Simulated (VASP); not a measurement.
# MgI2 (P-3m1) in VASP: notebook, part 2 of 2

VASP 6.6.1.

## 3. Relaxation of cell and atoms, PBE

This run uses another cell than the first one, of 34.18 Å³/atom.

INCAR reads:

```
SYSTEM = MgI2
  PREC = Accurate
  ENCUT = 600
  EDIFF = 1E-6
  ISMEAR = 0
  SIGMA = 0.02
  LREAL = .FALSE.
  LASPH = .TRUE.
  NELM = 100
  ALGO = Normal
  ISIF = 3
  LWAVE = .FALSE.
  LCHARG = .FALSE.
  GGA = PE
  IBRION = 2
  NSW = 100
  EDIFFG = -0.005
```

KPOINTS reads:

```
Automatic mesh
0
G
  6 6 4
  0 0 0
```

POSCAR reads:

```
MgI2
1.0
    4.1537001214      0.0000000000      0.0000000000
   -2.0768500607      3.5972098248      0.0000000000
    0.0000000000      0.0000000000      6.8620000000
Mg I
1 2
Direct
    0.0000000000      0.0000000000      0.0000000000
    0.3333333333      0.6666666667      0.7576300000
    0.6666666667      0.3333333333      0.2423700000
```

Potentials or basis: VASP PAW PBE potentials, release 64 (Mg, I).

Launch:

```console
> cat potpaw_PBE.64/Mg/POTCAR potpaw_PBE.64/I/POTCAR > POTCAR
> mpirun -np 1 vasp_std > vasp.out
```

OUTCAR:

```text
SYSTEM = MgI2
   PREC = Accurate
   ENCUT = 600
   EDIFF = 1E-6
   ISMEAR = 0
   LREAL = .FALSE.
   LASPH = .TRUE.
   NELM = 100
   ISIF = 3
   GGA = PE
   IBRION = 2
   NSW = 100
   EDIFFG = -0.005

 ion  position               nearest neighbor table
   1  0.000  0.000  0.000-   2 2.92   3 2.92   2 2.92   3 2.92   3 2.92   2 2.92
   2  0.333  0.667  0.758-   1 2.92   1 2.92   1 2.92
   3  0.667  0.333  0.242-   1 2.92   1 2.92   1 2.92

  LATTYP: Found a hexagonal cell.
 ALAT       =     4.1537001214
 C/A-ratio  =     1.6520210413

  Lattice vectors:

 A1 = (   4.1537001214,   0.0000000000,   0.0000000000)
 A2 = (  -2.0768500607,   3.5972098248,   0.0000000000)
 A3 = (   0.0000000000,   0.0000000000,   6.8620000000)

Analysis of symmetry for initial positions (statically):
=====================================================================
 Subroutine PRICEL returns:
 Original cell was already a primitive cell.

 Routine SETGRP: Setting up the symmetry group for a
 hexagonal supercell.

 Subroutine GETGRP returns: Found 12 space group operations
 (whereof 12 operations were pure point group operations)
[... 170 lines left out ...]

  FORCE on cell =-STRESS in cart. coord.  units (eV):
  Direction    XX          YY          ZZ          XY          YZ          ZX
  --------------------------------------------------------------------------------------
  -------------------------------------------------------------------------------------
  Total        0.7180458      0.7180458      0.8828286      0.0000000     -0.0000000      0.0000000
  in kB       11.2204707     11.2204707     13.7954339      0.0000000     -0.0000000      0.0000000
  external PRESSURE =      12.0787918 kB  Pullay stress =       0.0000000 kB
[... 92 lines left out ...]
  FREE ENERGIE OF THE ION-ELECTRON SYSTEM (eV)
  ---------------------------------------------------
  free  energy   TOTEN  =        -7.7105622491 eV

  energy  without entropy=       -7.7105622491  energy(sigma->0) =       -7.71056225

[... ionic steps 4 to 24 ...]

--------------------------------------- Ionic step       25  -------------------------------------------

 number of electron      15.9999999 magnetization

------------------------ aborting loop because EDIFF is reached ----------------------------------------
[... 69 lines left out ...]
--------------------------------------- Ionic step       27  -------------------------------------------

 number of electron      15.9999999 magnetization

 Free energy of the ion-electron system (eV)
  ---------------------------------------------------
  ext. energy  EPLUGINS =         0.00000000
  ---------------------------------------------------
  free energy    TOTEN  =        -7.73841682 eV

  energy without entropy =       -7.73841682  energy(sigma->0) =       -7.73841682

 E-fermi :   1.0547     XC(G=0):  -7.4527

 val. band max:        0.9562380376   @ k =   0.0000   0.0000   0.0000
 cond. band min:       4.5641087109   @ k =   0.5000   0.0000   0.5000
 fundamental gap:      3.6078706733
 Fermi energy:         1.0547275807

 k-point     1 :       0.0000    0.0000    0.0000
  band No.  band energies     occupation
      1     -10.8055      2.00000
      2     -10.2682      2.00000
      3      -2.0519      2.00000
      4       0.6700      2.00000
      5       0.6700      2.00000
      6       0.6714      2.00000
      7       0.9562      2.00000
      8       0.9562      2.00000
      9       4.6703      0.00000
     10       5.8567      0.00000
     11       7.6552      0.00000
     12       7.6552      0.00000
[... 373 lines left out ...]
  FREE ENERGIE OF THE ION-ELECTRON SYSTEM (eV)
  ---------------------------------------------------
  free  energy   TOTEN  =        -7.7384168231 eV

  energy  without entropy=       -7.7384168231  energy(sigma->0) =       -7.73841682

 reached required accuracy - stopping structural energy minimisation
```

It took 7 min on 1 thread of Intel Xeon Platinum 8275CL at 3.00GHz (Skylake/Cascade Lake), shared host; peak memory 0.29 GiB.

Results:

| Property | Result |
| --- | --- |
| Free energy | -7.7384 eV |
| Relaxed volume | 39.76 Å³/atom |
| Relaxed cell | a = 4.203 Å, b = 4.203 Å, c = 7.799 Å, α = 90.00°, β = 90.00°, γ = 120.00° |
| Space group after relaxing (to 0.1 Å) | P-3m1 (No. 164) |
| Energy gained by relaxing | 14.3 meV/atom |
| Ionic steps | 27 |
| Pressure after relaxing | 0.0 GPa |
| Largest force after relaxing | 0.005 eV/Å |
| Band gap on the k mesh | 3.61 eV (least direct gap 3.71 eV) |

Forces in eV/Å, atoms in the order of the input:
```
Mg   0.000  0.000  0.000
I    0.000  0.000  0.005
I    0.000  0.000 -0.005
```

The path:
```csv
step,energy change (eV),largest force (eV/Å),pressure (GPa),volume (Å³)
1,0.0000,0.0282,1.21,102.53
2,-0.0149,0.1555,0.06,106.40
3,-0.0150,0.1645,0.02,106.60
4,-0.0177,0.1478,0.01,107.02
5,-0.0245,0.0989,0.01,108.28
6,-0.0326,0.0065,0.04,110.82
7,-0.0305,0.1750,0.24,115.96
8,-0.0341,0.0863,0.14,113.22
9,-0.0374,0.0409,-0.01,114.50
10,-0.0400,0.0447,-0.27,116.97
11,-0.0420,0.0209,-0.02,116.59
12,-0.0421,0.0169,0.03,116.52
13,-0.0421,0.0143,0.03,116.66
14,-0.0423,0.0066,0.04,117.07
15,-0.0426,0.0100,0.06,117.90
16,-0.0425,0.0429,0.11,119.57
17,-0.0426,0.0246,0.08,118.61
18,-0.0427,0.0210,0.07,118.81
19,-0.0428,0.0096,0.01,119.40
20,-0.0427,0.0119,-0.10,120.58
21,-0.0428,0.0021,-0.03,119.83
22,-0.0428,0.0041,-0.03,119.74
23,-0.0428,0.0074,-0.02,119.57
24,-0.0428,0.0090,0.00,119.48
25,-0.0428,0.0074,0.00,119.46
26,-0.0428,0.0036,0.01,119.41
27,-0.0428,0.0047,0.01,119.29
```

Final structure:
```xyz
3
Lattice="4.2026 0.0000 0.0000 -2.1013 3.6395 0.0000 0.0000 0.0000 7.7990" Properties=species:S:1:pos:R:3 pbc="T T T"
Mg    0.0000    0.0000    0.0000
I     0.0000    2.4264    6.1259
I     2.1013    1.2132    1.6732
```

Caveat: the volume moved by over 15 % at a fixed basis, so the end points are rough; spin-orbit coupling is left out, which moves the levels of the heavy elements; this functional lacks dispersion, which binds layers or chains, so the pressure and a relaxed spacing across them are unreliable. A k mesh can miss the band edges.

## 4. Relaxation of cell and atoms, PBE

INCAR reads:

```
ALGO = Normal
EDIFF = 1E-6
EDIFFG = -0.005
ENCUT = 600
GGA = PE
IBRION = 2
ISIF = 3
ISMEAR = 0
LASPH = T
LCHARG = F
LREAL = F
LWAVE = F
NELM = 80
NSW = 100
PREC = Accurate
SIGMA = 0.02
```

KPOINTS reads:

```
k-points
0
Gamma
  6 6 4
```

POSCAR reads:

```
MgI2
1.0
    4.2076333823      0.0000000000      0.0000000000
   -2.1038166912      3.6439173989      0.0000000000
    0.0000000000      0.0000000000      7.8739101532
Mg I
1 2
Direct
    0.0000000000      0.0000000000      0.0000000000
    0.3333333333      0.6666666667      0.7875523626
    0.6666666667      0.3333333333      0.2124476374
```

Launch:

```console
> cat potpaw_PBE.64/Mg/POTCAR potpaw_PBE.64/I/POTCAR > POTCAR
> mpirun -np 1 vasp_std > vasp.out
```

Wall time 48 s (1 thread of Intel Xeon Platinum 8275CL at 3.00GHz (Skylake/Cascade Lake), shared host); peak memory 0.3 GiB.

Results (log left out):

* Free energy: -7.7390 eV
* Relaxed volume: 40.16 Å³/atom
* Relaxed cell: a = 4.205 Å, b = 4.205 Å, c = 7.869 Å, α = 90.00°, β = 90.00°, γ = 120.00°
* Space group after relaxing (to 0.1 Å): P-3m1 (No. 164)
* Energy gained by relaxing: 0.0 meV/atom
* Ionic steps: 2
* Pressure after relaxing: 0.0 GPa
* Band gap on the k mesh: 3.61 eV (least direct gap 3.72 eV)

Forces on the atoms (eV/Å):
```
Mg   0.000  0.000  0.000
I    0.000  0.000 -0.002
I    0.000  0.000  0.002
```

Final structure:
```xyz
3
Lattice="4.2047 0.0000 0.0000 -2.1023 3.6414 0.0000 0.0000 0.0000 7.8693" Properties=species:S:1:pos:R:3 pbc="T T T"
Mg    0.0000    0.0000    0.0000
I     0.0000    2.4276    6.1979
I     2.1023    1.2138    1.6713
```

Levels at points of the mesh, in eV from the valence-band top:
```tsv
k point	band 4	band 5	band 6	band 7	band 8	band 9	band 10	band 11	band 12
(0.00, 0.00, 0.00)	-0.30	-0.29	-0.29	0.00	0.00	3.72	4.90	6.70	6.70
(0.50, 0.00, 0.00)	-2.69	-1.37	-1.14	-0.64	-0.39	3.66	5.45	5.79	7.28
(0.00, 0.00, 0.50)	-0.83	-0.27	-0.27	-0.02	-0.02	4.36	4.89	6.65	6.65
(0.50, 0.00, 0.50)	-2.77	-1.17	-1.12	-0.63	-0.44	3.61	5.44	5.75	6.32
```

Caveat: spin-orbit coupling is left out, which moves the levels of the heavy elements; this functional lacks dispersion, which binds layers or chains, so the pressure and a relaxed spacing across them are unreliable. A k mesh can miss the band edges.

## 5. Relaxation of the atoms, PBE (strain along c alone, the other axes held: -4.5 %)

INCAR reads:

```
SYSTEM = MgI2
PREC     = Accurate       ! precision mode
ENCUT    = 520            ! plane-wave cutoff, eV
EDIFF    = 1E-6           ! SCF threshold, eV
ISMEAR   = 0              ! smearing method
SIGMA    = 0.02           ! smearing width, eV
LREAL    = .False.        ! projectors in reciprocal space
LASPH    = .True.         ! aspherical terms in the spheres
NELM     = 80             ! most SCF steps
ALGO     = Normal         ! electronic algorithm
ISIF     = 2              ! what is computed and relaxed
LWAVE    = .False.        ! write WAVECAR
LCHARG   = .False.        ! write CHGCAR
GGA      = PE             ! functional
IBRION   = 2              ! ionic algorithm
NSW      = 60             ! ionic steps
EDIFFG   = -0.008         ! ionic threshold
```

KPOINTS reads:

```
regular mesh
0
Gamma
  6 6 4
  0 0 0
```

POSCAR reads:

```
MgI2
1.0
    4.2076333823      0.0000000000      0.0000000000
   -2.1038166912      3.6439173989      0.0000000000
    0.0000000000      0.0000000000      7.5195841963
Mg I
1 2
Direct
    0.0000000000      0.0000000000      0.0000000000
    0.3333333333      0.6666666667      0.7810543099
    0.6666666667      0.3333333333      0.2189456901
```

Launch:

```console
> cat potpaw_PBE.64/Mg/POTCAR potpaw_PBE.64/I/POTCAR > POTCAR
> mpirun -np 1 vasp_std > vasp.out
```

Wall time 53 s (1 thread of Intel Xeon Platinum 8275CL at 3.00GHz (Skylake/Cascade Lake), shared host); peak memory 0.25 GiB.

The run converged. Its results:

| Item | Value |
| --- | --- |
| Free energy | -7.7372 eV |
| Energy gained by relaxing | 0.8 meV/atom |
| Ionic steps | 3 |
| Pressure after relaxing | 0.1 GPa |
| Largest force after relaxing | 0.005 eV/Å |
| Band gap on the k mesh | 3.61 eV (least direct gap 3.70 eV) |

Forces on the atoms (eV/Å):
```
Mg   0.000  0.000  0.000
I    0.000  0.000 -0.005
I    0.000  0.000  0.005
```

Stress tensor (GPa, compression positive):
```
0.01 0.00 0.00
0.00 0.01 0.00
0.00 0.00 0.14
```

The path:
```
step  energy change (eV)  largest force (eV/Å)  pressure (GPa)
   1              0.0000                0.1098            0.34
   2             -0.0010                0.0834            0.27
   3             -0.0024                0.0052            0.05
```

Final structure:
```xyz
3
Lattice="4.2076 0.0000 0.0000 -2.1038 3.6439 0.0000 0.0000 0.0000 7.5196" Properties=species:S:1:pos:R:3 pbc="T T T"
Mg    0.0000    0.0000    0.0000
I     0.0000    2.4293    5.8520
I     2.1038    1.2146    1.6676
```

Levels at points of the mesh, in eV from the valence-band top:
| k point | band 4 | band 5 | band 6 | band 7 | band 8 | band 9 | band 10 | band 11 | band 12 |
| --- | --- | --- | --- | --- | --- | --- | --- | --- | --- |
| (0.00, 0.00, 0.00) | -0.30 | -0.30 | -0.17 | 0.00 | 0.00 | 3.70 | 4.89 | 6.70 | 6.70 |
| (0.50, 0.00, 0.00) | -2.66 | -1.43 | -1.17 | -0.65 | -0.38 | 3.68 | 5.44 | 5.79 | 7.22 |
| (0.00, 0.00, 0.50) | -0.93 | -0.27 | -0.27 | -0.03 | -0.03 | 4.43 | 4.89 | 6.63 | 6.63 |
| (0.50, 0.00, 0.50) | -2.80 | -1.11 | -1.11 | -0.62 | -0.46 | 3.61 | 5.42 | 5.79 | 6.30 |

Caveat: the cell differs from its parent crystal (strain along c alone, the other axes held: -4.5 %); spin-orbit coupling is left out, which moves the levels of the heavy elements; this functional lacks dispersion, which binds layers or chains, so the pressure and a relaxed spacing across them are unreliable.

## 6. The runs side by side

| task | cell | cutoff (eV) | gap on the mesh (eV) | pressure (GPa) | relaxed volume (Å³/atom) | largest force (eV/Å) |
| --- | --- | --- | --- | --- | --- | --- |
| single point | a = 4.208, b = 4.208, c = 7.874 Å, angles 90.0, 90.0, 120.0°, 3 atoms, atomic positions A | 520 | 3.61 | -0.1 | - | 0.01 |
| relaxation of cell and atoms | relaxed from a = 4.154, b = 4.154, c = 6.862 Å, angles 90.0, 90.0, 120.0°, 3 atoms, atomic positions B | 600 | 3.61 | 0.0 | 39.76 | - |
| relaxation of cell and atoms | relaxed from a = 4.208, b = 4.208, c = 7.874 Å, angles 90.0, 90.0, 120.0°, 3 atoms, atomic positions A | 600 | 3.61 | 0.0 | 40.16 | - |
| relaxation of the atoms | atoms relaxed from a = 4.208, b = 4.208, c = 7.520 Å, angles 90.0, 90.0, 120.0°, 3 atoms, atomic positions C | 520 | 3.61 | 0.1 | - | 0.01 |

Alike in all rows: level PBE; potentials or basis VASP PAW PBE potentials, release 64 (Mg, I); no spin polarisation; k mesh 6 × 6 × 4; smearing gaussian 0.02 eV.

Caveats: spin-orbit coupling is left out, which moves the levels of the heavy elements; this functional lacks dispersion, which binds layers or chains, so the pressure and a relaxed spacing across them are unreliable; the volume moved by over 15 % at a fixed basis, so the end points are rough (at least some runs).

Absolute energies hang on the potentials; compare differences alone.
